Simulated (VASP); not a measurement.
## HgTe: relaxation of cell and atoms with PBE

The system is HgTe.

```
CELL_PARAMETERS angstrom
0.00000 3.21450 3.21450
3.21450 0.00000 3.21450
3.21450 3.21450 0.00000
ATOMIC_POSITIONS crystal
Hg 0.00000 0.00000 0.00000
Te 0.25000 0.25000 0.25000
```

| Quantity | Value |
| --- | --- |
| Program | VASP 6.6.1 |
| Task | relaxation of cell and atoms |
| Functional | PBE |
| Potentials or basis | VASP PAW PBE potentials, release 64 (Hg, Te) |
| Cutoff | 500 eV |
| k mesh | 12 × 12 × 12 |
| Occupations | gaussian, width 0.1 eV |
| Spin | no spin polarisation |
| Dipole correction | no |
| Further INCAR settings | ALGO = Normal; EDIFF = 1e-07; IBRION = 2; EDIFFG = -0.005; NSW = 100; ISIF = 3 |

```
Relaxed volume                        : 36.84 Å³/atom
Relaxed cell                          : a = 4.706 Å, b = 4.706 Å, c = 4.706 Å, α = 60.00°, β = 60.00°, γ = 60.00°
Space group after relaxing (to 0.1 Å) : F-43m (No. 216)
Energy gained by relaxing             : 46.8 meV/atom
Ionic steps                           : 5
Pressure after relaxing               : 0.0 GPa
Band gap on the k mesh                : zero (filled and empty bands touch)
```

Step by step:
```csv
step,energy change (eV),largest force (eV/Å),pressure (GPa),volume (Å³)
1,0.0000,0.0000,4.61,66.43
2,-0.0860,0.0000,-0.99,76.06
3,-0.0937,0.0000,0.02,73.63
4,-0.0937,0.0000,-0.04,73.78
5,-0.0937,0.0000,0.00,73.67
```

Final structure:
```
Hg Te
1.0
     0.00000    3.32734    3.32734
     3.32734    0.00000    3.32734
     3.32734    3.32734    0.00000
Hg Te
1 1
Direct
  0.00000 0.00000 0.00000
  0.25000 0.25000 0.25000
```

Levels at points of the mesh, in eV from the Fermi level:
| k point | band 5 | band 6 | band 7 | band 8 | band 9 | band 10 | band 11 | band 12 | band 13 |
| --- | --- | --- | --- | --- | --- | --- | --- | --- | --- |
| (0.00, 0.00, 0.00) | -6.52 | -6.52 | -1.00 | -0.07 | -0.07 | -0.07 | 4.30 | 4.30 | 4.30 |
| (0.50, 0.00, 0.00) | -6.51 | -6.27 | -5.01 | -0.90 | -0.90 | 0.63 | 5.04 | 5.04 | 6.73 |
| (0.50, 0.50, 0.00) | -6.47 | -6.16 | -5.04 | -1.99 | -1.99 | 1.84 | 2.64 | 7.85 | 8.43 |

Wall time 5.7 min on 1 thread of Intel Xeon 8481C (shared host), peak memory 0.26 GiB.

Caveat: semilocal functionals underestimate gaps, and a narrow one can read as zero; spin-orbit coupling is left out, which moves the levels of the heavy elements. Zero-point motion and thermal expansion aren't in these numbers.
